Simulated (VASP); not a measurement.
# I (Fmmm) in VASP: settings compared

I is run at these levels: PBEsol+D3(BJ), PBEsol, r2SCAN+D4; tasks: single point, relaxation of cell and atoms.

Program: VASP 6.6.1. These are calculated values, not measurements. Logs are shortened: lines on timing, memory, paths and dates and some standing lists are left out, and cuts for length are marked.

## 1. The cell of the first run

The structure is orthorhombic, space group Fmmm (No. 69). The conventional cell has a = 4.347 Å, b = 4.541 Å, c = 6.895 Å, α = 90.00°, β = 90.00°, γ = 90.00°. I (site symmetry mmm) has 16 I at 3.14 to 4.54 Å within 4.6 Å.

## 2. Single point, PBEsol+D3(BJ)

File INCAR:

```
PREC = Accurate
ENCUT = 500
EDIFF = 1E-6
ISMEAR = 0
SIGMA = 0.05
LREAL = F
LASPH = T
NELM = 120
ALGO = Normal
ISIF = 2
LWAVE = F
LCHARG = T
GGA = PS
IVDW = 12
LELF = T
LVHAR = T
NBANDS = 10
GGA_COMPAT = F
```

File KPOINTS:

```
regular mesh
0
Gamma
  11 11 11
```

File POSCAR:

```
I
1.0
    0.0000000000      2.2704724679      3.4474773291
    2.1736376607      0.0000000000      3.4474773291
    2.1736376607      2.2704724679      0.0000000000
I
1
Direct
    0.0000000000      0.0000000000      0.0000000000
```

Potentials or basis: VASP PAW PBE potentials, release 64 (I).

Run with:

```
cat potpaw_PBE.64/I/POTCAR > POTCAR
mpirun -np 1 vasp_std > vasp.out
```

OUTCAR:

```text
PREC = Accurate
   ENCUT = 500
   EDIFF = 1E-6
   ISMEAR = 0
   LREAL = F
   LASPH = T
   NELM = 120
   ISIF = 2
   GGA = PS
   IVDW = 12
 IVDW          = 12

 ion  position               nearest neighbor table
   1  0.000  0.000  0.000-

  LATTYP: Found a face centered orthorhombic cell.
 ALAT       =     4.3472753214
 B/A-ratio  =     1.0445496547
 C/A-ratio  =     1.5860404848

  Lattice vectors:

 A1 = (   0.0000000000,   2.2704724679,   3.4474773291)
 A2 = (   2.1736376607,   0.0000000000,   3.4474773291)
 A3 = (   2.1736376607,   2.2704724679,   0.0000000000)

Analysis of symmetry for initial positions (statically):
=====================================================================
 Subroutine PRICEL returns:
 Original cell was already a primitive cell.

 Routine SETGRP: Setting up the symmetry group for a
 face centered orthorhombic supercell.

 Subroutine GETGRP returns: Found  8 space group operations
 (whereof  8 operations were pure point group operations)
 out of a pool of  8 trial point group operations.

The static configuration has the point symmetry D_2h.

Analysis of symmetry for dynamics (positions and initial velocities):
=====================================================================
 Subroutine PRICEL returns:
 Original cell was already a primitive cell.

 Routine SETGRP: Setting up the symmetry group for a
 face centered orthorhombic supercell.

 Subroutine GETGRP returns: Found  8 space group operations
 (whereof  8 operations were pure point group operations)
 out of a pool of  8 trial point group operations.

The dynamic configuration has the point symmetry D_2h.

 Subroutine INISYM returns: Found  8 space group operations
 (whereof  8 operations are pure point group operations),
 and found     1 'primitive' translations

----------------------------------------------------------------------------------------

                                     Primitive cell

  volume of cell :      34.0279

  direct lattice vectors                    reciprocal lattice vectors
     0.000000000  2.270472468  3.447477329    -0.230029139  0.220218482  0.145033586
     2.173637661  0.000000000  3.447477329     0.230029139 -0.220218482  0.145033586
     2.173637661  2.270472468  0.000000000     0.230029139  0.220218482 -0.145033586

  length of vectors
     4.127971071  4.075512313  3.143206310     0.349920456  0.349920456  0.349920456

  position of ions in fractional coordinates (direct lattice)
     0.000000000  0.000000000  0.000000000

  ion indices of the primitive-cell ions
   primitive index   ion index
                 1           1

----------------------------------------------------------------------------------------

 KPOINTS: regular mesh

Automatic generation of k-mesh.
 Grid dimensions read from file:
 generate k-points for:   11   11   11

 Generating k-lattice:

  Cartesian coordinates                     Fractional coordinates (reciprocal lattice)
    -0.020911740  0.020019862  0.013184871     0.090909091 -0.000000000  0.000000000
     0.020911740 -0.020019862  0.013184871    -0.000000000  0.090909091 -0.000000000
     0.020911740  0.020019862 -0.013184871     0.000000000  0.000000000  0.090909091

  Length of vectors
     0.031810951  0.031810951  0.031810951

  Shift w.r.t. Gamma in fractional coordinates (k-lattice)
     0.000000000  0.000000000  0.000000000

 Subroutine IBZKPT returns following result:
 ===========================================

 Found    216 irreducible k-points:

 Following reciprocal coordinates:
            Coordinates               Weight
  0.000000  0.000000  0.000000      1.000000
  0.090909  0.000000  0.000000      8.000000
  0.181818 -0.000000 -0.000000      8.000000
  0.272727  0.000000  0.000000      8.000000
  0.363636  0.000000  0.000000      8.000000
  0.454545  0.000000  0.000000      8.000000
[... 16 lines left out ...]
 -0.272727  0.181818 -0.000000      8.000000
 -0.181818  0.181818  0.000000      4.000000
 [... further k-points ...]
   k-points           NKPTS =    216   k-points in BZ     NKDIM =    216   number of bands    NBANDS=     10
   number of dos      NEDOS =    301   number of ions     NIONS =      1
   total plane-waves  NPLWV =  21600
   dimension x,y,z NGX =    30 NGY =   30 NGZ =   24
   dimension x,y,z NGXF=    60 NGYF=   60 NGZF=   48
   ions per type =               1
   NGX,Y,Z   is equivalent  to a cutoff of  12.08, 12.24, 12.69 a.u.
   NGXF,Y,Z  is equivalent  to a cutoff of  24.16, 24.47, 25.39 a.u.
 SYSTEM =  unknown system
   PREC   = accura    normal or accurate (medium, high low for compatibility)
   ISTART =      0    job   : 0-new  1-cont  2-samecut
   ICHARG =      2    charge: 1-file 2-atom 10-const
   ISPIN  =      1    spin polarized calculation?
   LNONCOLLINEAR =      F non collinear calculations
   LSORBIT =      F    spin-orbit coupling
   LASPH  =      T    aspherical Exc in radial PAW
   ENCUT  =  500.0 eV  36.75 Ry    6.06 a.u.   7.53  7.43  5.73*2*pi/ulx,y,z
   NELM   =    120;   NELMIN=  2; NELMDL= -5     # of ELM steps
   EDIFF  = 0.1E-05   stopping-criterion for ELM
   LREAL  =      F    real-space projection
   EDIFFG = 0.1E-04   stopping-criterion for IOM
   NSW    =      0    number of steps for IOM
   IBRION =     -1    ionic relax: 0-MD 1-quasi-New 2-CG
   NFREE  =      0    steps in history (QN), initial steepest desc. (CG)
   ISIF   =      2    stress and relaxation
   ISYM   =      2    0-nonsym 1-usesym 2-fastsym
   POTIM  = 0.5000    time-step for ionic-motion
   TEBEG  =    0.0;   TEEND  =   0.0 temperature during run
   PSTRESS=    0.0 pullay stress
   NELECT =       7.0000    total number of electrons
   NUPDOWN=      -1.0000    fix difference up-down
   EMIN   =  10.00;   EMAX   =-10.00  energy-range for DOS
   EFERMI =   0.00;   METHOD = LEGACY
   ISMEAR =     0;   SIGMA  =   0.05  broadening in eV -4-tet -1-fermi 0-gaus
   EFERMI_NEDOS =   21; number of points for ismear=-14 and -15
   IALGO  =     38    algorithm
   IMIX   =      4    mixing-type and parameters
     AMIX     =   0.40;   BMIX     =  1.00
     AMIX_MAG =   1.60;   BMIX_MAG =  1.00
  volume/ion in A,a.u.               =      34.03       229.63
  Fermi-wavevector in a.u.,A,eV,Ry     =   0.966413  1.826255 12.707206  0.933953
  Thomas-Fermi vector in A             =   2.096212
   LORBIT       =      0    0 simple, 1 ext, 2 COOP (PROOUT), +10 PAW based schemes
   GGA     = PS    functional components
   LHFCALC =     F    Hartree Fock is set to
   AEXX    =    0.0000 exact exchange contribution
   IVDW    =    12    specifies the selected vdW correction
   LEPSILON=     F    determine dielectric tensor
   LRPA    =     F    only Hartree local field effects (RPA)
 non-spin polarized calculation
 Gauss-broadening in eV      SIGMA  =   0.05
  energy-cutoff  :      500.00
  volume of cell :       34.03
 maximum number of plane-waves:       878
 NGX is ok and might be reduce to    30

 number of electron       7.0000001 magnetization

 Free energy of the ion-electron system (eV)
  ---------------------------------------------------
  ext. energy  EPLUGINS =         0.00000000
  ---------------------------------------------------
  free energy    TOTEN  =        -1.66975395 eV

  energy without entropy =       -1.66918962  energy(sigma->0) =       -1.66947178

 E-fermi :   5.2801     XC(G=0):  -9.2969

 val. band max:        5.2709193019   @ k =  -0.4545   0.4545   0.0909
 cond. band min:       5.2823646672   @ k =   0.3636  -0.4545   0.0909
 fundamental gap:      0.0114453653
 Fermi energy:         5.2801276404

 k-point     1 :       0.0000    0.0000    0.0000
  band No.  band energies     occupation
      1      -9.2930      2.00000
      2       3.9049      2.00000
      3       6.3802      0.00000
      4       6.5448      0.00000
      5      10.3089      0.00000
      6      12.8315      0.00000
      7      13.9662      0.00000
      8      17.0351      0.00000
      9      17.2379      0.00000
     10      17.3473      0.00000

 k-point     2 :       0.0909    0.0000    0.0000
  band No.  band energies     occupation
      1      -9.1853      2.00000
      2       3.8250      2.00000
      3       5.5649      0.00000
      4       6.5263      0.00000
      5      10.6277      0.00000
      6      13.2194      0.00000
      7      14.5856      0.00000
      8      15.2398      0.00000
      9      17.2791      0.00000
     10      17.8441      0.00000

 k-point     3 :       0.1818   -0.0000   -0.0000
  band No.  band energies     occupation
      1      -8.8740      2.00000
      2       3.4414      2.00000
      3       4.0121      2.00000
      4       6.6843      0.00000
      5      11.2043      0.00000
      6      13.4967      0.00000
      7      13.7197      0.00000
      8      16.7263      0.00000
      9      17.6941      0.00000
     10      18.4951      0.00000

 k-point     4 :       0.2727    0.0000    0.0000
  band No.  band energies     occupation
      1      -8.4016      2.00000
      2       1.8569      2.00000
      3       3.6232      2.00000
      4       6.9140      0.00000
      5      10.9519      0.00000
      6      13.7780      0.00000
      7      13.9504      0.00000
      8      18.0009      0.00000
      9      18.4938      0.00000
     10      19.3173      0.00000

 k-point     5 :       0.3636    0.0000    0.0000
  band No.  band energies     occupation
      1      -7.8697      2.00000
      2       0.3761      2.00000
      3       3.5016      2.00000
      4       7.1470      0.00000
      5      10.1836      0.00000
      6      14.2510      0.00000
      7      15.3250      0.00000
      8      17.2957      0.00000
      9      18.4415      0.00000
     10      19.7470      0.00000

 k-point     6 :       0.4545    0.0000    0.0000
  band No.  band energies     occupation
      1      -7.4813      2.00000
      2      -0.5073      2.00000
      3       3.4511      2.00000
      4       7.2976      0.00000
      5       9.7192      0.00000
      6      14.5818      0.00000
      7      16.6829      0.00000
      8      17.0562      0.00000
      9      17.9030      0.00000
     10      20.2751      0.00000
[... 183 lines left out ...]
 k-point    21 :      -0.4545    0.1818    0.0000
  band No.  band energies     occupation
      1      -7.6612      2.00000
      2       0.1865      2.00000
      3       2.3050      2.00000
      4       6.9906      0.00000
      5      11.7135      0.00000
      6      13.7187      0.00000
      7      17.2385      0.00000
      8      17.9009      0.00000
      9      19.0633      0.00000
     10      20.2203      0.00000

 k-point    22 :      -0.3636    0.1818    0.0000
  band No.  band energies     occupation
      1      -7.4096      2.00000
      2      -0.4874      2.00000
      3       2.7677      2.00000
      4       7.2433      0.00000
      5      11.1759      0.00000
      6      14.2486      0.00000
      7      15.5806      0.00000
      8      17.1522      0.00000
      9      18.0052      0.00000
     10      20.5872      0.00000

 k-point    23 :      -0.2727    0.1818   -0.0000
  band No.  band energies     occupation
      1      -7.5453      2.00000
      2      -0.3169      2.00000
      3       3.3651      2.00000
      4       7.3394      0.00000
      5      10.9679      0.00000
      6      13.5292      0.00000
      7      14.7890      0.00000
      8      17.1708      0.00000
      9      17.6249      0.00000
     10      19.4775      0.00000

 k-point    24 :      -0.1818    0.1818    0.0000
  band No.  band energies     occupation
      1      -7.9775      2.00000
      2       0.6173      2.00000
      3       3.8747      2.00000
      4       7.2347      0.00000
      5      11.1397      0.00000
      6      12.2176      0.00000
      7      14.6127      0.00000
      8      17.4037      0.00000
      9      18.5120      0.00000
     10      18.5790      0.00000

 [... further k-points ...]

------------------------ aborting loop because EDIFF is reached ----------------------------------------

 Edisp (eV)   -0.35449

 E8    (eV) :    -0.2359

  FORCE on cell =-STRESS in cart. coord.  units (eV):
  Direction    XX          YY          ZZ          XY          YZ          ZX
  --------------------------------------------------------------------------------------
  -------------------------------------------------------------------------------------
  Total       0.00088    -0.00106     0.00453    -0.00000     0.00000     0.00000
  in kB       0.04152    -0.04983     0.21313    -0.00000     0.00000     0.00000
  external pressure =        0.07 kB  Pullay stress =        0.00 kB

 VOLUME and BASIS-vectors are now :
 -----------------------------------------------------------------------------
  energy-cutoff  :      500.00
  volume of cell :       34.03
      direct lattice vectors                 reciprocal lattice vectors
     0.000000000  2.270472468  3.447477329    -0.230029139  0.220218482  0.145033586
     2.173637661  0.000000000  3.447477329     0.230029139 -0.220218482  0.145033586
     2.173637661  2.270472468  0.000000000     0.230029139  0.220218482 -0.145033586

 POSITION                                       TOTAL-FORCE (eV/Angst)
 -----------------------------------------------------------------------------------
      0.00000      0.00000      0.00000         0.000000     -0.000000      0.000000
 -----------------------------------------------------------------------------------
    total drift:                                0.000000     -0.000000     -0.000000

  FREE ENERGIE OF THE ION-ELECTRON SYSTEM (eV)
  ---------------------------------------------------
  free  energy   TOTEN  =        -2.0242478751 eV

  energy  without entropy=       -2.0236835442  energy(sigma->0) =       -2.02396571
```

It took 59 s on 1 thread of AMD EPYC 7R43 (Zen 3), shared host; peak memory 0.17 GiB.

What came out:

* Free energy: -2.0242 eV
* Pressure: 0.0 GPa
* Band gap on the k mesh: zero (an odd number of electrons rules out a gap without spin polarisation)
* Dispersion energy per atom: -0.354 eV

Levels at points of the mesh, in eV from the Fermi level:
| k point | band 1 | band 2 | band 3 | band 4 | band 5 | band 6 | band 7 | band 8 |
| --- | --- | --- | --- | --- | --- | --- | --- | --- |
| (0.00, 0.00, 0.00) | -14.57 | -1.38 | 1.10 | 1.26 | 5.03 | 7.55 | 8.69 | 11.75 |

Caveat: the PAW data sets were made with another functional, which shifts forces and pressure a little; spin-orbit coupling is left out, which moves the levels of the heavy elements; an odd number of electrons without spin polarisation forces a metal; a magnetic or distorted state may lie lower.

## 3. Single point, PBEsol

This run uses another cell than the first one, of 37.35 Å³/atom.

File INCAR:

```
SYSTEM = I
PREC = Accurate
ENCUT = 500
EDIFF = 1E-6
ISMEAR = 0
SIGMA = 0.05
LREAL = .FALSE.
LASPH = .TRUE.
NELM = 120
ALGO = Normal
ISIF = 2
LWAVE = .FALSE.
LCHARG = .TRUE.
GGA = PS
LELF = .TRUE.
LVHAR = .TRUE.
NBANDS = 10
GGA_COMPAT = .FALSE.
```

File KPOINTS:

```
Automatic mesh
0
G
  11 11 11
  0 0 0
```

File POSCAR:

```
I
1.0
    0.0000000000      2.2961791095      3.7036037307
    2.1959800024      0.0000000000      3.7036037307
    2.1959800024      2.2961791095      0.0000000000
I
1
Direct
    0.0000000000      0.0000000000      0.0000000000
```

Potentials or basis: VASP PAW PBE potentials, release 64 (I).

Run with:

```
cat potpaw_PBE.64/I/POTCAR > POTCAR
mpirun -np 1 vasp_std > vasp.out
```

It took 67 s on 1 thread of AMD EPYC 7R43 (Zen 3), shared host; peak memory 0.18 GiB.

Results (log left out):

| Item | Value |
| --- | --- |
| Free energy | -1.6844 eV |
| Pressure | 0.0 GPa |
| Band gap on the k mesh | zero (an odd number of electrons rules out a gap without spin polarisation) |

Levels at points of the mesh, in eV from the Fermi level:
```
           k point  band 2  band 3  band 4  band 5  band 6  band 7
(0.00, 0.00, 0.00)   -1.84    0.90    1.06    4.49    7.40    8.29
```

Caveat: the PAW data sets were made with another functional, which shifts forces and pressure a little; spin-orbit coupling is left out, which moves the levels of the heavy elements; an odd number of electrons without spin polarisation forces a metal; a magnetic or distorted state may lie lower.

[end of part 1 of 2]

The gap in the log of VASP goes by the Fermi energy; the results here count the filled bands.